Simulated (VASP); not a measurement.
A run of VASP 6.6.1:

The input INCAR:

```
ALGO = Normal
EDIFF = 1E-6
ENCUT = 500
GGA = PS
GGA_COMPAT = F
ISIF = 2
ISMEAR = 0
LASPH = T
LCHARG = T
LELF = T
LREAL = F
LVHAR = T
LWAVE = F
NBANDS = 18
NELM = 120
PREC = Accurate
SIGMA = 0.05
```

KPOINTS

```
k-points
0
Gamma
  8 8 8
```

POSCAR

```
BiTe
1.0
    0.0000000000      3.2350000000      3.2350000000
    3.2350000000      0.0000000000      3.2350000000
    3.2350000000      3.2350000000      0.0000000000
Bi Te
1 1
Direct
    0.0000000000      0.0000000000      0.0000000000
    0.5000000000      0.5000000000      0.5000000000
```

Potentials or basis: VASP PAW PBE potentials, release 64 (Bi_d, Te).

Launch:

```sh
$ cat potpaw_PBE.64/Bi_d/POTCAR potpaw_PBE.64/Te/POTCAR > POTCAR
$ mpirun -np 1 vasp_std > vasp.out
```

Hardware: 1 thread of Intel Xeon 8481C, on a shared host.

How long does it take, and how much memory?

Wall time 21 s on 1 thread of Intel Xeon 8481C (shared host), peak memory 0.21 GiB. Counts: scf iterations 12, k points 29.
